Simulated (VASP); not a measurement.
Here is a VASP 6.6.1 calculation.

The input INCAR:

```
PREC     = Accurate       # precision mode
ENCUT    = 500            # plane-wave cutoff, eV
EDIFF    = 1E-6           # SCF threshold, eV
ISMEAR   = 0              # smearing method
SIGMA    = 0.1            # smearing width, eV
LREAL    = F              # projectors in reciprocal space
LASPH    = T              # aspherical terms in the spheres
NELM     = 120            # most SCF steps
ALGO     = Normal         # electronic algorithm
ISIF     = 2              # what is computed and relaxed
LWAVE    = F              # write WAVECAR
LCHARG   = T              # write CHGCAR
GGA      = PE             # functional
LELF     = T              # ELF
LVHAR    = T            
NBANDS   = 13             # bands
GGA_COMPAT= F
```

File KPOINTS:

```
Automatic mesh
0
Gamma
  16 16 16
```

The input POSCAR:

```
W
1.0
   -1.5914677042      1.5914677042      1.5914677042
    1.5914677042     -1.5914677042      1.5914677042
    1.5914677042      1.5914677042     -1.5914677042
W
1
Direct
    0.0000000000      0.0000000000      0.0000000000
```

Potentials or basis: VASP PAW PBE potentials, release 64 (W_sv).

The run is started by

```sh
$ cat potpaw_PBE.64/W_sv/POTCAR > POTCAR
$ mpirun -np 1 vasp_std > vasp.out
```

Predict the band gap on the k mesh.

zero (bands 7 and 8 overlap by 6.25 eV).

Predict the pressure.

0.4 GPa.

Caveat: spin-orbit coupling is left out, which moves the levels of the heavy elements.

The PBE single point behind this took 35 s of wall time on one MPI rank of Intel Xeon 8259CL. The host was shared with other jobs.
